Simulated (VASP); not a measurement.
# Co (Cmcm) in VASP: further runs

Co is run at these levels: PBEsol; tasks: single point.

All numbers are computed with VASP 6.6.1; they aren't measurements. Logs are shortened: lines on timing, memory, paths and dates and some standing lists are left out, and cuts for length are marked.

## Step 1: The cell of the first run

The structure is orthorhombic, space group Cmcm (No. 63). The conventional cell has a = 2.442 Å, b = 7.488 Å, c = 2.462 Å, α = 90.00°, β = 90.00°, γ = 90.00°. Co (site symmetry m2m) has 10 Co at 2.38 to 2.46 Å within 3.1 Å.

## Step 2: Single point, PBEsol (11.25 Å³/atom)

The input, INCAR:

```
PREC = Accurate
ENCUT = 520
EDIFF = 1E-6
ISMEAR = -1
SIGMA = 0.1
LREAL = False
LASPH = True
NELM = 100
ALGO = Normal
ISIF = 2
LWAVE = False
LCHARG = True
GGA = PS
LELF = True
LVHAR = True
NBANDS = 16
```

The input, KPOINTS:

```
Automatic mesh
0
Gamma
  21 21 15
```

The input, POSCAR:

```
Co
1.0
   -2.8306200317      2.4643491344      1.1930980348
    2.4643491344     -2.8306200317      1.1930980348
    2.0672475446      2.0672475446     -1.8639238541
Co
2
Direct
    0.9889355944      0.0110644056      1.0000000000
    0.7610644056      0.2389355944      0.5000000000
```

Potentials or basis: VASP PAW PBE potentials, release 64 (Co).

Run with:

```
cat potpaw_PBE.64/Co/POTCAR > POTCAR
mpirun -np 1 vasp_std > vasp.out
```

OUTCAR:

```text
PREC = Accurate
   ENCUT = 520
   EDIFF = 1E-6
   ISMEAR = -1
   LREAL = False
   LASPH = True
   NELM = 100
   ISIF = 2
   GGA = PS

 ion  position               nearest neighbor table
   1  0.989  0.011  0.000-   2 2.38   2 2.38   2 2.43   2 2.43   2 2.43   2 2.43
   2  0.761  0.239  0.500-   1 2.38   1 2.38   1 2.43   1 2.43   1 2.43   1 2.43

  Warning from LATTYP: Got some problem with cell dimensions!
  Tried to take original basis but could not verify dimensions!
  LATTYP: Found a base centered monoclinic cell.
 ALAT       =     2.4417699365
 B/A-ratio  =     3.0667169314
 C/A-ratio  =     1.0081159282
 COS(beta)  =    -0.0000345092

  Lattice vectors:

 A1 = (   2.8306200317,  -2.4643491344,  -1.1930980348)
 A2 = (  -2.4643491344,   2.8306200317,  -1.1930980348)
 A3 = (   1.7009766473,   1.7009766473,   0.5222722155)

Analysis of symmetry for initial positions (statically):
=====================================================================
 Subroutine PRICEL returns:
 Original cell was already a primitive cell.

 Routine SETGRP: Setting up the symmetry group for a
 base centered monoclinic supercell.

 Subroutine GETGRP returns: Found  4 space group operations
 (whereof  2 operations were pure point group operations)
 out of a pool of  4 trial point group operations.

The static configuration has the point symmetry C_2 .
 The point group associated with its full space group is C_2h.

Analysis of symmetry for dynamics (positions and initial velocities):
=====================================================================
 Subroutine PRICEL returns:
 Original cell was already a primitive cell.

 Routine SETGRP: Setting up the symmetry group for a
 base centered monoclinic supercell.

 Subroutine GETGRP returns: Found  4 space group operations
 (whereof  2 operations were pure point group operations)
 out of a pool of  4 trial point group operations.

The dynamic configuration has the point symmetry C_2 .
 The point group associated with its full space group is C_2h.

 Subroutine INISYM returns: Found  4 space group operations
 (whereof  2 operations are pure point group operations),
 and found     1 'primitive' translations

----------------------------------------------------------------------------------------

                                     Primitive cell
[... 82 lines left out ...]
   PREC   = accura    normal or accurate (medium, high low for compatibility)
   ISTART =      0    job   : 0-new  1-cont  2-samecut
   ICHARG =      2    charge: 1-file 2-atom 10-const
   ISPIN  =      1    spin polarized calculation?
   LNONCOLLINEAR =      F non collinear calculations
   LSORBIT =      F    spin-orbit coupling
   LASPH  =      T    aspherical Exc in radial PAW
   ENCUT  =  520.0 eV  38.22 Ry    6.18 a.u.   7.32  7.32  6.45*2*pi/ulx,y,z
   NELM   =    100;   NELMIN=  2; NELMDL= -5     # of ELM steps
   EDIFF  = 0.1E-05   stopping-criterion for ELM
   LREAL  =      F    real-space projection
   EDIFFG = 0.1E-04   stopping-criterion for IOM
   NSW    =      0    number of steps for IOM
   IBRION =     -1    ionic relax: 0-MD 1-quasi-New 2-CG
   NFREE  =      0    steps in history (QN), initial steepest desc. (CG)
   ISIF   =      2    stress and relaxation
   ISYM   =      2    0-nonsym 1-usesym 2-fastsym
   POTIM  = 0.5000    time-step for ionic-motion
   TEBEG  =    0.0;   TEEND  =   0.0 temperature during run
   PSTRESS=    0.0 pullay stress
   NELECT =      18.0000    total number of electrons
   NUPDOWN=      -1.0000    fix difference up-down
   EMIN   =  10.00;   EMAX   =-10.00  energy-range for DOS
   EFERMI =   0.00;   METHOD = LEGACY
   ISMEAR =    -1;   SIGMA  =   0.10  broadening in eV -4-tet -1-fermi 0-gaus
   EFERMI_NEDOS =   21; number of points for ismear=-14 and -15
   IALGO  =     38    algorithm
   IMIX   =      4    mixing-type and parameters
     AMIX     =   0.40;   BMIX     =  1.00
     AMIX_MAG =   1.60;   BMIX_MAG =  1.00
  volume/ion in A,a.u.               =      11.25        75.93
  Fermi-wavevector in a.u.,A,eV,Ry     =   1.519648  2.871717 31.420323  2.309329
  Thomas-Fermi vector in A             =   2.628605
   LORBIT       =      0    0 simple, 1 ext, 2 COOP (PROOUT), +10 PAW based schemes
   GGA     = PS    functional components
   LHFCALC =     F    Hartree Fock is set to
   AEXX    =    0.0000 exact exchange contribution
   IVDW    =     0    specifies the selected vdW correction
   LEPSILON=     F    determine dielectric tensor
   LRPA    =     F    only Hartree local field effects (RPA)
 non-spin polarized calculation
  energy-cutoff  :      520.00
  volume of cell :       22.50
 maximum number of plane-waves:       629
 NGX is ok and might be reduce to    30
   NGX = 15   NGY = 15   NGZ = 13

 number of electron      18.0000002 magnetization

 Free energy of the ion-electron system (eV)
  ---------------------------------------------------
  ext. energy  EPLUGINS =         0.00000000
  ---------------------------------------------------
  free energy    TOTEN  =       -14.64977606 eV

  energy without entropy =      -14.48660409  energy(sigma->0) =      -14.56819008

 E-fermi :   9.4331     XC(G=0): -13.3328

 val. band max:        9.4331190867   @ k =  -0.1905  -0.2857   0.1333
 cond. band min:       9.4332887680   @ k =  -0.2381   0.4286   0.1333
 fundamental gap:      0.0001696814
 Fermi energy:         9.4331296550

 k-point     1 :       0.0000    0.0000    0.0000
  band No.  band energies     occupation
      1       0.8547      2.00000
      2       5.0161      2.00000
      3       6.0851      2.00000
      4       6.9399      2.00000
      5       7.4880      2.00000
      6       8.3240      1.99997
[... 433 lines left out ...]
      3       6.0600      2.00000
      4       6.5155      2.00000
      5       7.8037      2.00000
      6       7.9943      2.00000
[... 8 lines left out ...]
     15      22.8372      0.00000
     16      24.8318      0.00000

 [... further k-points ...]
[... 5 lines left out ...]
  --------------------------------------------------------------------------------------
  -------------------------------------------------------------------------------------
  Total       -2.4929861     -2.4929861     -2.2281922      0.0277357     -0.0386193     -0.0386193
  in kB     -177.4851563   -177.4851563   -158.6334703      1.9746114     -2.7494553     -2.7494572
  external PRESSURE =    -171.2012610 kB  Pullay stress =       0.0000000 kB

 VOLUME and BASIS-vectors are now :
 -----------------------------------------------------------------------------
  energy-cutoff  :      520.00
  volume of cell :       22.50
      direct lattice vectors                 reciprocal lattice vectors
    -2.830620032  2.464349134  1.193098035     0.124847808  0.313706320  0.486393230
     2.464349134 -2.830620032  1.193098035     0.313706320  0.124847808  0.486393230
     2.067247545  2.067247545 -1.863923854     0.280718586  0.280718586  0.086178206

 POSITION                                       TOTAL-FORCE (eV/Angst)
 -----------------------------------------------------------------------------------
     -2.77203      2.40576      1.19310         0.117056     -0.117056     -0.000000
     -0.53184      2.23282      0.26114        -0.117056      0.117056      0.000000
 -----------------------------------------------------------------------------------
    total drift:                                0.000000      0.000000     -0.000000

  FREE ENERGIE OF THE ION-ELECTRON SYSTEM (eV)
  ---------------------------------------------------
  free  energy   TOTEN  =       -14.6497760640 eV

  energy  without entropy=      -14.4866040897  energy(sigma->0) =      -14.56819008
```

Wall time 22 min (1 thread of Intel Xeon Platinum 8259CL at 2.50GHz (Skylake/Cascade Lake), shared host); peak memory 0.63 GiB.

Results:

```
Free energy            : -14.6498 eV
Pressure               : -17.1 GPa
Largest force          : 0.166 eV/Å
Band gap on the k mesh : zero (bands 9 and 10 overlap by 1.20 eV)
```

Forces on the atoms (eV/Å):
```
Co   0.117 -0.117  0.000
Co  -0.117  0.117  0.000
```

Levels at points of the mesh, in eV from the Fermi level:
```tsv
k point	band 5	band 6	band 7	band 8	band 9	band 10	band 11	band 12	band 13	band 14
(0.00, 0.00, 0.00)	-1.95	-1.11	-0.94	-0.40	-0.13	0.19	0.64	1.80	8.46	15.88
```

Caveat: the cell stands under tension; the PAW data sets were made with another functional, which shifts forces and pressure a little; the run has no spin polarisation. Spin polarisation is off, so any magnetic state and its effect on volume and gap are missing.

## Step 3: Single point, PBEsol

This run uses another cell than the first one, of 10.42 Å³/atom.

The input, INCAR:

```
ALGO = Normal
EDIFF = 1E-6
ENCUT = 520
GGA = PS
ISIF = 2
ISMEAR = -1
ISYM = 0
LASPH = True
LCHARG = False
LREAL = False
LWAVE = False
NBANDS = 16
NELM = 60
PREC = Accurate
SIGMA = 0.1
```

The input, KPOINTS:

```
k-points
0
Gamma
  15 15 10
```

The input, POSCAR:

```
Co
1.0
   -2.7589277276      2.4019335274      1.1628799391
    2.4019335274     -2.7589277276      1.1628799391
    2.0148894965      2.0148894965     -1.8167154707
Co
2
Direct
    0.9889355944      0.0110644056      1.0000000000
    0.7610644056      0.2389355944      0.5000000000
```

Potentials or basis: VASP PAW PBE potentials, release 64 (Co).

Run with:

```
cat potpaw_PBE.64/Co/POTCAR > POTCAR
mpirun -np 1 vasp_std > vasp.out
```

Run time: 10 min. Hardware: 1 thread of Oxide Virtual Turin-like, shared host; peak memory 0.4 GiB.

It converged, with:

| Quantity | Value |
| --- | --- |
| Free energy | -14.7500 eV |
| Pressure | -1.0 GPa |
| Largest force | 0.005 eV/Å |
| Band gap on the k mesh | zero (bands 9 and 10 overlap by 1.31 eV) |

Forces in eV/Å, atoms in the order of the input:
```
Co  -0.004  0.004  0.000
Co   0.004 -0.004  0.000
```

Stress tensor (GPa, compression positive):
```
-0.99  0.06  0.01
 0.06 -0.99  0.01
 0.01  0.01 -1.09
```

Levels at points of the mesh, in eV from the Fermi level:
```
           k point  band 6  band 7  band 8  band 9  band 10  band 11  band 12  band 13
(0.00, 0.00, 0.00)   -1.24   -1.05   -0.45   -0.14     0.21     0.73     1.84     9.13
(0.00, 0.00, 0.50)   -2.01   -1.74   -1.74    0.28     0.28     2.18     2.18    11.33
```

Caveat: the PAW data sets were made with another functional, which shifts forces and pressure a little; the run has no spin polarisation. Spin polarisation is off, so any magnetic state and its effect on volume and gap are missing.

## Step 4: Single point, PBEsol (9.17 Å³/atom)

This run uses another cell than the first one, of 9.17 Å³/atom.

The input, INCAR:

```
SYSTEM = Co
  PREC = Accurate
  ENCUT = 520
  EDIFF = 1E-6
  ISMEAR = -1
  SIGMA = 0.1
  LREAL = .False.
  LASPH = .True.
  NELM = 60
  ALGO = Normal
  ISIF = 2
  LWAVE = .False.
  LCHARG = .False.
  GGA = PS
  NBANDS = 16
```

The input, KPOINTS:

```
regular mesh
0
Gamma
  21 21 15
  0 0 0
```

The input, POSCAR:

```
Co
1.0
   -2.6438362197      2.3017343997      1.1143692063
    2.3017343997     -2.6438362197      1.1143692063
    1.9308363087      1.9308363087     -1.7409293162
Co
2
Direct
    0.9889355944      0.0110644056      1.0000000000
    0.7610644056      0.2389355944      0.5000000000
```

Run with:

```
cat potpaw_PBE.64/Co/POTCAR > POTCAR
mpirun -np 1 vasp_std > vasp.out
```

It took 10 min on 1 thread of Oxide Virtual Turin-like, shared host; peak memory 0.49 GiB.

The run converged. Its results:

```
Free energy            : -14.4640 eV
Pressure               : 42.8 GPa
Largest force          : 0.411 eV/Å
Band gap on the k mesh : zero (bands 9 and 10 overlap by 1.65 eV)
```

Forces on the atoms (eV/Å):
```
Co  -0.291  0.291  0.000
Co   0.291 -0.291  0.000
```

Stress tensor (GPa, compression positive):
```
44.60 -0.19  0.83
-0.19 44.60  0.83
 0.83  0.83 39.22
```

Levels at points of the mesh, in eV from the Fermi level:
```
           k point  band 5  band 6  band 7  band 8  band 9  band 10  band 11  band 12  band 13  band 14
(0.00, 0.00, 0.00)   -2.62   -1.49   -1.27   -0.56   -0.17     0.25     0.88     1.93    10.35    18.06
```

Caveat: the stress differs along the axes, from 39 to 45 GPa; the PAW data sets were made with another functional, which shifts forces and pressure a little; the run has no spin polarisation. Spin polarisation is off, so any magnetic state and its effect on volume and gap are missing.

## Step 5: Overview

```csv
cell,k mesh,gap on the mesh (eV),pressure (GPa),largest force (eV/Å)
"a = 3.938, b = 3.938, c = 3.467 Å, angles 102.6, 102.6, 143.9°, 2 atoms",21 × 21 × 15,none,-17.1,0.17
"a = 3.838, b = 3.838, c = 3.379 Å, angles 102.6, 102.6, 143.9°, 2 atoms",15 × 15 × 10,none,-1.0,0.01
"a = 3.678, b = 3.678, c = 3.238 Å, angles 102.6, 102.6, 143.9°, 2 atoms",21 × 21 × 15,none,42.8,0.41
```

Alike in all rows: task single point; level PBEsol; potentials or basis VASP PAW PBE potentials, release 64 (Co); no spin polarisation; cutoff (eV) 520; smearing fermi-dirac 0.1 eV.

Caveats: the PAW data sets were made with another functional, which shifts forces and pressure a little; the run has no spin polarisation; the cell stands under tension (at least some runs); the stress differs along the axes, from 39 to 45 GPa (at least some runs).

Absolute energies hang on the potentials; compare differences alone.
